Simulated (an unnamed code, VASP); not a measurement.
**SnBrCl3 in VASP and in the unnamed code**

```
Sn Br Cl
1.0
     4.87582    0.00000    0.00000
     0.00000    4.87582    0.00000
     0.00000    0.00000    8.07146
Sn Br Cl
1 1 3
Cartesian
  2.4379 2.4379 3.5356
  0.0000 0.0000 7.4983
  2.4379 0.0000 2.3491
  0.0000 2.4379 2.3491
  0.0000 0.0000 5.3198
```

Change from the starting cell: species swapped into the LaSiPt3 type (P4mm, No. 99).

Alike in both runs: functional PBE; k mesh 6 × 6 × 4; occupations gaussian, width 0.02 eV; no spin polarisation.

The unnamed code relaxed the structure, and its values are those at the end. VASP's run is a single point on that final structure, the one shown.

```csv
,VASP,unnamed code
version,VASP 6.6.1,unnamed code
potentials or method,"VASP PAW PBE potentials, release 64 (Sn_d, Br, Cl)","scalar-relativistic, plane waves, PAW"
plane-wave cutoff (eV),520,420
valence electrons in the cell,42,42
```

The unnamed code gave:

| Item | Value |
| --- | --- |
| gap on the k mesh at the Fermi level (eV) | 1.65 |
| least direct gap on the mesh (eV) | 1.77 |
| pressure (GPa) | 0.0 |
| rms of the force components (eV/Å) | 0.002 |

**Question.** What did VASP give for the same quantities?

**Answer.** gap on the k mesh at the Fermi level (eV): 1.65; least direct gap on the mesh (eV): 1.79; pressure (GPa): -0.1; rms of the force components (eV/Å): 0.018.

The functional is the same, so the differences come from potentials, cutoffs and numerics.

Time and hardware:

- unnamed code: 51 s of wall time on 1 thread of an Intel Xeon Platinum 8488C (Sapphire Rapids), started by `dft run input.yaml --threads 1 --pin off --max-ram 2560MiB --backend cpu --events-out ev --progress --plain --runs-dir out`.

Each time is that of a single run on a shared host, so it is rough. The unnamed code's time covers its whole relaxation, of 5 steps. The unnamed code was a development build. These times show the scale of the cost.
